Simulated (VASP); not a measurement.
# WC (P-6m2) in VASP: notebook

WC is run at these levels: LDA; tasks: single point, relaxation of cell and atoms.

Everything below comes from runs of VASP 6.6.1. Logs are shortened: lines on timing, memory, paths and dates and some standing lists are left out, and cuts for length are marked.

## 1. The cell of the first run

It takes space group P-6m2 (No. 187, hexagonal). The conventional cell has a = 2.882 Å, b = 2.882 Å, c = 2.824 Å, α = 90.00°, β = 90.00°, γ = 120.00°. Within 2.9 Å of W (site symmetry -6m2) lie 6 C at 2.18 Å and 8 W at 2.82 to 2.88 Å. C (site symmetry -6m2) has 6 W at 2.18 Å and 8 C at 2.82 to 2.88 Å within 2.9 Å.

## 2. Single point, LDA

Input file INCAR:

```
PREC = Accurate
ENCUT = 520
EDIFF = 1E-6
ISMEAR = 0
SIGMA = 0.1
LREAL = False
LASPH = True
NELM = 60
ALGO = Normal
ISIF = 2
LWAVE = False
LCHARG = False
NBANDS = 16
```

Input file KPOINTS:

```
regular mesh
0
Gamma
  9 9 6
```

Input file POSCAR:

```
WC
1.0
    2.8820700000      0.0000000000      0.0000000000
   -1.4410350000      2.4959458400      0.0000000000
    0.0000000000      0.0000000000      2.8238700000
W C
1 1
Direct
    0.0000000000      0.0000000000      0.0000000000
    0.6666666700      0.3333333300      0.5000000000
```

Potentials or basis: VASP PAW LDA potentials, release 64 (W_sv, C).

Run with:

```bash
cat potpaw_LDA.64/W_sv/POTCAR potpaw_LDA.64/C/POTCAR > POTCAR
mpirun -np 1 vasp_std > vasp.out
```

OUTCAR:

```text
PREC = Accurate
   ENCUT = 520
   EDIFF = 1E-6
   ISMEAR = 0
   LREAL = False
   LASPH = True
   NELM = 60
   ISIF = 2

 ion  position               nearest neighbor table
   1  0.000  0.000  0.000-   2 2.18   2 2.18   2 2.18   2 2.18   2 2.18   2 2.18
   2  0.667  0.333  0.500-   1 2.18   1 2.18   1 2.18   1 2.18   1 2.18   1 2.18

  LATTYP: Found a hexagonal cell.
 ALAT       =     2.8820700000
 C/A-ratio  =     0.9798061810

  Lattice vectors:

 A1 = (   2.8820700000,   0.0000000000,   0.0000000000)
 A2 = (  -1.4410350000,   2.4959458400,   0.0000000000)
 A3 = (   0.0000000000,   0.0000000000,   2.8238700000)

Analysis of symmetry for initial positions (statically):
=====================================================================
 Subroutine PRICEL returns:
 Original cell was already a primitive cell.

 Routine SETGRP: Setting up the symmetry group for a
 hexagonal supercell.

 Subroutine GETGRP returns: Found 12 space group operations
 (whereof 12 operations were pure point group operations)
 out of a pool of 24 trial point group operations.

The static configuration has the point symmetry D_3h.

Analysis of symmetry for dynamics (positions and initial velocities):
=====================================================================
 Subroutine PRICEL returns:
 Original cell was already a primitive cell.

 Routine SETGRP: Setting up the symmetry group for a
 hexagonal supercell.

 Subroutine GETGRP returns: Found 12 space group operations
 (whereof 12 operations were pure point group operations)
 out of a pool of 24 trial point group operations.

The dynamic configuration has the point symmetry D_3h.

 Subroutine INISYM returns: Found 12 space group operations
 (whereof 12 operations are pure point group operations),
 and found     1 'primitive' translations

----------------------------------------------------------------------------------------

                                     Primitive cell

  volume of cell :      20.3135

  direct lattice vectors                    reciprocal lattice vectors
     2.882070000  0.000000000  0.000000000     0.346972835  0.200324860  0.000000000
    -1.441035000  2.495945840  0.000000000     0.000000000  0.400649719  0.000000000
     0.000000000  0.000000000  2.823870000     0.000000000  0.000000000  0.354123950

  length of vectors
     2.882070000  2.882070004  2.823870000     0.400649720  0.400649719  0.354123950

  position of ions in fractional coordinates (direct lattice)
     0.000000000  0.000000000  0.000000000
     0.666666670  0.333333330  0.500000000

  ion indices of the primitive-cell ions
   primitive index   ion index
                 1           1
                 2           2

----------------------------------------------------------------------------------------

 KPOINTS: regular mesh

Automatic generation of k-mesh.
 Grid dimensions read from file:
 generate k-points for:    9    9    6

 Generating k-lattice:

  Cartesian coordinates                     Fractional coordinates (reciprocal lattice)
     0.038552537  0.022258318  0.000000000     0.111111111  0.000000000  0.000000000
     0.000000000  0.044516635  0.000000000     0.000000000  0.111111111  0.000000000
     0.000000000  0.000000000  0.059020658     0.000000000  0.000000000  0.166666667

  Length of vectors
     0.044516636  0.044516635  0.059020658

  Shift w.r.t. Gamma in fractional coordinates (k-lattice)
     0.000000000  0.000000000  0.000000000

 Subroutine IBZKPT returns following result:
 ===========================================

 Found     48 irreducible k-points:

 Following reciprocal coordinates:
            Coordinates               Weight
  0.000000  0.000000  0.000000      1.000000
  0.111111  0.000000  0.000000      6.000000
  0.222222  0.000000  0.000000      6.000000
  0.333333  0.000000  0.000000      6.000000
  0.444444  0.000000  0.000000      6.000000
  0.111111  0.111111  0.000000      6.000000
[... 16 lines left out ...]
  0.333333  0.222222  0.166667     24.000000
  0.333333  0.333333  0.166667      4.000000
 [... further k-points ...]
   k-points           NKPTS =     48   k-points in BZ     NKDIM =     48   number of bands    NBANDS=     16
   number of dos      NEDOS =    301   number of ions     NIONS =      2
   total plane-waves  NPLWV =  13824
   dimension x,y,z NGX =    24 NGY =   24 NGZ =   24
   dimension x,y,z NGXF=    48 NGYF=   48 NGZF=   48
   ions per type =               1   1
   NGX,Y,Z   is equivalent  to a cutoff of  13.84, 13.84, 14.13 a.u.
   NGXF,Y,Z  is equivalent  to a cutoff of  27.69, 27.69, 28.26 a.u.
 SYSTEM =  unknown system
   PREC   = accura    normal or accurate (medium, high low for compatibility)
   ISTART =      0    job   : 0-new  1-cont  2-samecut
   ICHARG =      2    charge: 1-file 2-atom 10-const
   ISPIN  =      1    spin polarized calculation?
   LNONCOLLINEAR =      F non collinear calculations
   LSORBIT =      F    spin-orbit coupling
   LASPH  =      T    aspherical Exc in radial PAW
   ENCUT  =  520.0 eV  38.22 Ry    6.18 a.u.   5.36  5.36  5.25*2*pi/ulx,y,z
   NELM   =     60;   NELMIN=  2; NELMDL= -5     # of ELM steps
   EDIFF  = 0.1E-05   stopping-criterion for ELM
   LREAL  =      F    real-space projection
   EDIFFG = 0.1E-04   stopping-criterion for IOM
   NSW    =      0    number of steps for IOM
   IBRION =     -1    ionic relax: 0-MD 1-quasi-New 2-CG
   NFREE  =      0    steps in history (QN), initial steepest desc. (CG)
   ISIF   =      2    stress and relaxation
   ISYM   =      2    0-nonsym 1-usesym 2-fastsym
   POTIM  = 0.5000    time-step for ionic-motion
   TEBEG  =    0.0;   TEEND  =   0.0 temperature during run
   PSTRESS=    0.0 pullay stress
   NELECT =      18.0000    total number of electrons
   NUPDOWN=      -1.0000    fix difference up-down
   EMIN   =  10.00;   EMAX   =-10.00  energy-range for DOS
   EFERMI =   0.00;   METHOD = LEGACY
   ISMEAR =     0;   SIGMA  =   0.10  broadening in eV -4-tet -1-fermi 0-gaus
   EFERMI_NEDOS =   21; number of points for ismear=-14 and -15
   IALGO  =     38    algorithm
   IMIX   =      4    mixing-type and parameters
     AMIX     =   0.40;   BMIX     =  1.00
     AMIX_MAG =   1.60;   BMIX_MAG =  1.00
  volume/ion in A,a.u.               =      10.16        68.54
  Fermi-wavevector in a.u.,A,eV,Ry     =   1.572428  2.971459 33.640826  2.472531
  Thomas-Fermi vector in A             =   2.673864
   LORBIT       =      0    0 simple, 1 ext, 2 COOP (PROOUT), +10 PAW based schemes
   GGA     = CA    functional components
   LHFCALC =     F    Hartree Fock is set to
   AEXX    =    0.0000 exact exchange contribution
   IVDW    =     0    specifies the selected vdW correction
   LEPSILON=     F    determine dielectric tensor
   LRPA    =     F    only Hartree local field effects (RPA)
 non-spin polarized calculation
 Gauss-broadening in eV      SIGMA  =   0.10
  energy-cutoff  :      520.00
  volume of cell :       20.31
 maximum number of plane-waves:       567
 NGX is ok and might be reduce to    24

 number of electron      18.0000000 magnetization

 Free energy of the ion-electron system (eV)
  ---------------------------------------------------
  ext. energy  EPLUGINS =         0.00000000
  ---------------------------------------------------
  free energy    TOTEN  =       -24.69140409 eV

  energy without entropy =      -24.68770330  energy(sigma->0) =      -24.68955370

 E-fermi :  11.3304     XC(G=0): -14.0966

 val. band max:       11.3296470845   @ k =   0.3333   0.2222   0.0000
 cond. band min:      11.3769235900   @ k =   0.0000   0.0000   0.0000
 fundamental gap:      0.0472765055
 Fermi energy:        11.3303774380

 k-point     1 :       0.0000    0.0000    0.0000
  band No.  band energies     occupation
      1     -62.1926      2.00000
      2     -26.4546      2.00000
      3     -26.3133      2.00000
      4     -26.3133      2.00000
      5      -3.1446      2.00000
      6       6.8462      2.00000
[... 8 lines left out ...]
     15      25.8895      0.00000
     16      28.2905      0.00000

 k-point     2 :       0.1111    0.0000    0.0000
  band No.  band energies     occupation
      1     -62.1847      2.00000
      2     -26.4401      2.00000
      3     -26.4251      2.00000
      4     -26.3385      2.00000
      5      -2.8119      2.00000
      6       6.8741      2.00000
[... 8 lines left out ...]
     15      25.3384      0.00000
     16      28.9728      0.00000

 k-point     3 :       0.2222    0.0000    0.0000
  band No.  band energies     occupation
      1     -62.1647      2.00000
      2     -26.7005      2.00000
      3     -26.4030      2.00000
      4     -26.4019      2.00000
      5      -1.9195      2.00000
      6       5.9880      2.00000
[... 8 lines left out ...]
     15      25.2877      0.00000
     16      29.7786      0.00000

 k-point     4 :       0.3333    0.0000    0.0000
  band No.  band energies     occupation
      1     -62.1418      2.00000
      2     -27.0012      2.00000
      3     -26.4729      2.00000
      4     -26.3606      2.00000
      5      -0.7620      2.00000
      6       4.9636      2.00000
[... 8 lines left out ...]
     15      26.4930      0.00000
     16      28.3306      0.00000
[... 324 lines left out ...]
 k-point    22 :       0.2222    0.2222    0.1667
  band No.  band energies     occupation
      1     -62.1208      2.00000
      2     -26.9881      2.00000
      3     -26.6045      2.00000
      4     -26.5334      2.00000
      5       0.1044      2.00000
      6       5.2723      2.00000
[... 8 lines left out ...]
     15      25.4652      0.00000
     16      28.1094      0.00000

 k-point    23 :       0.3333    0.2222    0.1667
  band No.  band energies     occupation
      1     -62.1094      2.00000
      2     -27.0541      2.00000
      3     -26.7213      2.00000
      4     -26.5091      2.00000
      5       0.7361      2.00000
      6       4.9597      2.00000
[... 8 lines left out ...]
     15      25.2845      0.00000
     16      28.3513      0.00000

 k-point    24 :       0.3333    0.3333    0.1667
  band No.  band energies     occupation
      1     -62.1055      2.00000
      2     -26.9507      2.00000
      3     -26.8914      2.00000
      4     -26.5007      2.00000
      5       0.9795      2.00000
      6       5.7061      2.00000
[... 8 lines left out ...]
     15      26.5253      0.00000
     16      27.8383      0.00000

 [... further k-points ...]

------------------------ aborting loop because EDIFF is reached ----------------------------------------

  FORCE on cell =-STRESS in cart. coord.  units (eV):
  Direction    XX          YY          ZZ          XY          YZ          ZX
  --------------------------------------------------------------------------------------
  -------------------------------------------------------------------------------------
  Total        0.3995260      0.3995260     -0.2793980      0.0000000      0.0000000     -0.0000000
  in kB       31.5116607     31.5116608    -22.0368482      0.0000000      0.0000000     -0.0000000
  external PRESSURE =      13.6621577 kB  Pullay stress =       0.0000000 kB

 VOLUME and BASIS-vectors are now :
 -----------------------------------------------------------------------------
  energy-cutoff  :      520.00
  volume of cell :       20.31
      direct lattice vectors                 reciprocal lattice vectors
     2.882070000  0.000000000  0.000000000     0.346972835  0.200324860  0.000000000
    -1.441035000  2.495945840  0.000000000     0.000000000  0.400649719  0.000000000
     0.000000000  0.000000000  2.823870000     0.000000000  0.000000000  0.354123950

 POSITION                                       TOTAL-FORCE (eV/Angst)
 -----------------------------------------------------------------------------------
      0.00000      0.00000      0.00000         0.000000     -0.000000      0.000000
      1.44104      0.83198      1.41193         0.000000      0.000000      0.000000
 -----------------------------------------------------------------------------------
    total drift:                               -0.000003      0.000002     -0.000000

  FREE ENERGIE OF THE ION-ELECTRON SYSTEM (eV)
  ---------------------------------------------------
  free  energy   TOTEN  =       -24.6914040947 eV

  energy  without entropy=      -24.6877033039  energy(sigma->0) =      -24.68955370
```

Run time: 16 s. Hardware: 1 thread of AMD EPYC 9R14 (Zen 4), shared host; peak memory 0.11 GiB.

What came out:

```yaml
Free_energy: -24.6914 eV
Pressure: 1.4 GPa
Band_gap_on_the_k_mesh: zero (bands 9 and 10 overlap by 1.18 eV)
```

Levels at points of the mesh, in eV from the Fermi level:
```tsv
k point	band 6	band 7	band 8	band 9	band 10	band 11	band 12	band 13
(0.00, 0.00, 0.00)	-4.48	-3.43	-3.43	0.05	3.24	3.24	5.67	5.67
(0.00, 0.00, 0.50)	-8.77	-2.08	-2.08	-0.67	-0.67	3.63	4.54	4.54
```

Caveat: the k points lie up to 0.37 Å⁻¹ apart, too coarse for converged energies and pressures of a metal; spin-orbit coupling is left out, which moves the levels of the heavy elements.

## 3. Single point, LDA

This run uses another cell than the first one, of 10.13 Å³/atom.

Input file INCAR:

```
SYSTEM = WC
PREC = Accurate
ENCUT = 520
EDIFF = 1E-6
ISMEAR = 0
SIGMA = 0.1
LREAL = .False.
LASPH = .True.
NELM = 60
ALGO = Normal
ISIF = 2
LWAVE = .False.
LCHARG = .False.
GGA = CA
NBANDS = 16
```

Input file KPOINTS:

```
Automatic mesh
0
Gamma
  15 15 12
  0 0 0
```

Input file POSCAR:

```
WC
1.0
    2.8842797624      0.0000000000      0.0000000000
   -1.4421398812      2.4978595458      0.0000000000
    0.0000000000      0.0000000000      2.8121000670
W C
1 1
Direct
    0.0000000000      0.0000000000      0.0000000000
    0.6666666667      0.3333333333      0.5000000000
```

Potentials or basis: VASP PAW LDA potentials, release 64 (W_sv, C).

Run with:

```bash
cat potpaw_LDA.64/W_sv/POTCAR potpaw_LDA.64/C/POTCAR > POTCAR
mpirun -np 1 vasp_std > vasp.out
```

Wall time 51 s (1 thread of AMD EPYC 9R14 (Zen 4), shared host); peak memory 0.14 GiB.

It converged, with:

| Item | Value |
| --- | --- |
| Free energy | -24.7009 eV |
| Pressure | 2.6 GPa |
| Band gap on the k mesh | zero (bands 9 and 10 overlap by 1.25 eV) |

Stress tensor (GPa, compression positive):
```
2.40 0.00 0.00
0.00 2.40 0.00
0.00 0.00 2.89
```

Levels at points of the mesh, in eV from the Fermi level:
| k point | band 6 | band 7 | band 8 | band 9 | band 10 | band 11 | band 12 | band 13 |
| --- | --- | --- | --- | --- | --- | --- | --- | --- |
| (0.00, 0.00, 0.00) | -4.42 | -3.41 | -3.41 | 0.17 | 3.34 | 3.34 | 5.78 | 5.78 |
| (0.00, 0.00, 0.50) | -8.71 | -2.06 | -2.06 | -0.61 | -0.61 | 3.81 | 4.59 | 4.59 |

Caveat: spin-orbit coupling is left out, which moves the levels of the heavy elements.

## 4. Single point, LDA

This run uses another cell than the first one, of 10.13 Å³/atom.

Input file INCAR:

```
SYSTEM = WC
PREC = Accurate
ENCUT = 520
EDIFF = 1E-6
ISMEAR = -1
SIGMA = 0.15
LREAL = .False.
LASPH = .True.
NELM = 60
ALGO = Normal
ISIF = 2
LWAVE = .False.
LCHARG = .False.
NBANDS = 16
```

Input file KPOINTS:

```
Automatic mesh
0
Gamma
  18 18 12
  0 0 0
```

Input file POSCAR:

```
WC
1.0
    2.8849767051      0.0000000000      0.0000000000
   -1.4424883526      2.4984631159      0.0000000000
    0.0000000000      0.0000000000      2.8115856635
W C
1 1
Direct
    0.0000000000      0.0000000000      0.0000000000
    0.6666666667      0.3333333333      0.5000000000
```

Run with:

```bash
cat potpaw_LDA.64/W_sv/POTCAR potpaw_LDA.64/C/POTCAR > POTCAR
mpirun -np 1 vasp_std > vasp.out
```

It took 64 s on 1 thread of AMD EPYC 9R14 (Zen 4), shared host; peak memory 0.17 GiB.

Results (log left out):

- Free energy: -24.7109 eV
- Pressure: 2.6 GPa
- Band gap on the k mesh: zero (bands 9 and 10 overlap by 1.25 eV)

Stress tensor (GPa, compression positive):
```
2.40 0.00 0.00
0.00 2.40 0.00
0.00 0.00 2.86
```

Levels at points of the mesh, in eV from the Fermi level:
```tsv
k point	band 6	band 7	band 8	band 9	band 10	band 11	band 12	band 13
(0.00, 0.00, 0.00)	-4.50	-3.49	-3.49	0.09	3.25	3.25	5.70	5.70
(0.50, 0.00, 0.00)	-7.11	-3.76	-3.73	-0.49	2.33	4.59	4.97	6.93
(0.00, 0.00, 0.50)	-8.79	-2.15	-2.15	-0.69	-0.69	3.73	4.50	4.50
(0.50, 0.00, 0.50)	-6.62	-4.50	-4.20	0.36	4.50	5.44	6.86	9.34
```

Caveat: spin-orbit coupling is left out, which moves the levels of the heavy elements.

[end of part 1 of 2]

The gap in the log of VASP goes by the Fermi energy; the results here count the filled bands.